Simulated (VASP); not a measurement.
Input of a VASP 6.6.1 run:

INCAR

```
  PREC = Accurate
  ENCUT = 600
  EDIFF = 1E-6
  ISMEAR = 0
  SIGMA = 0.1
  LREAL = F
  LASPH = T
  NELM = 60
  ALGO = Fast
  ISIF = 3
  LWAVE = F
  LCHARG = F
  GGA = PE
  IBRION = 2
  NSW = 90
  EDIFFG = -0.04
```

Contents of KPOINTS:

```
regular mesh
0
Gamma
  3 3 4
```

Contents of POSCAR:

```
SbMo3
1.0
    5.9464224992      0.0000000000      0.0000000000
   -2.9732112496      5.1497529459      0.0000000000
    0.0000000000      0.0000000000      4.7729215429
Sb Mo
2 6
Direct
    0.3333333333      0.6666666667      0.2500000000
    0.6666666667      0.3333333333      0.7500000000
    0.8330000000      0.6660000000      0.2500000000
    0.1670000000      0.8330000000      0.7500000000
    0.3340000000      0.1670000000      0.2500000000
    0.1670000000      0.3340000000      0.7500000000
    0.8330000000      0.1670000000      0.2500000000
    0.6660000000      0.8330000000      0.7500000000
```

Potentials or basis: VASP PAW PBE potentials, release 64 (Sb, Mo_sv).

Launch:

```bash
$ cat potpaw_PBE.64/Sb/POTCAR potpaw_PBE.64/Mo_sv/POTCAR > POTCAR
$ mpirun -np 1 vasp_std > vasp.out
```

Q: What does it give for the space group after relaxing (to 0.1 Å)?

A: P6_3/mmc (No. 194).

Q: What does it give for the band gap on the k mesh?

A: Zero (bands 47 and 48 overlap by 0.54 eV).

Forces in eV/Å, atoms in the order of the input:
```
Sb   0.000  0.000  0.000
Sb   0.000  0.000  0.000
Mo   0.000  0.032  0.000
Mo  -0.028  0.016  0.000
Mo  -0.028 -0.016  0.000
Mo   0.000 -0.032  0.000
Mo   0.028 -0.016  0.000
Mo   0.028  0.016  0.000
```

Caveat: the k points lie up to 0.43 Å⁻¹ apart in the final cell, too coarse for converged energies and pressures of a metal; spin-orbit coupling is left out, which moves the levels of the heavy elements.

Timing: the PBE cell relaxation behind this (8 atoms in its input) took 7.3 min of wall time on one MPI rank of Intel Xeon 6975P-C (Granite Rapids). The host was shared with other jobs, which can slow a run.
